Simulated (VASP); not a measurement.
A run of VASP 6.6.1:

INCAR

```
SYSTEM = InAs
PREC = Accurate ; ENCUT = 400
EDIFF = 1E-6 ; ISMEAR = 0
SIGMA = 0.05 ; LREAL = .False.
LASPH = .True. ; NELM = 120
ALGO = Normal ; ISIF = 2
LWAVE = .False. ; LCHARG = .True.
LDIPOL = .True. ; IDIPOL = 3
DIPOL = 0.5 0.5 0.413 ; GGA = PE
IVDW = 12 ; LELF = .True.
LVHAR = .True. ; LVACPOTAV = .True.
NBANDS = 26 ; GGA_COMPAT = .False.
NELMDL = -8
```

The input KPOINTS:

```
Automatic mesh
0
Gamma
  6 6 1
  0 0 0
```

Contents of POSCAR:

```
InAs
1.0
    4.3353559979      0.0000000000      0.0000000000
   -2.1676779990      3.7545284287      0.0000000000
    0.0000000000      0.0000000000     18.8390615430
In As
2 2
Direct
    0.3333333333      0.6666666667      0.2744048986
    0.4444444444      0.5555555556      0.5880898854
    0.6666666667      0.3333333333      0.2388654015
    0.7777777778      0.2222222222      0.5525503883
```

Potentials or basis: VASP PAW PBE potentials, release 64 (In_d, As).

Run with:

```sh
$ cat potpaw_PBE.64/In_d/POTCAR potpaw_PBE.64/As/POTCAR > POTCAR
$ mpirun -np 1 vasp_std > vasp.out
```

Hardware: 1 thread of Intel Xeon 8481C, with other jobs on the host.

Question: Estimate the wall time of this run.

Answer: It took 3.2 min on 1 thread of Intel Xeon 8481C (shared host), peak memory 0.33 GiB. Counts: scf iterations 24, k points 13.
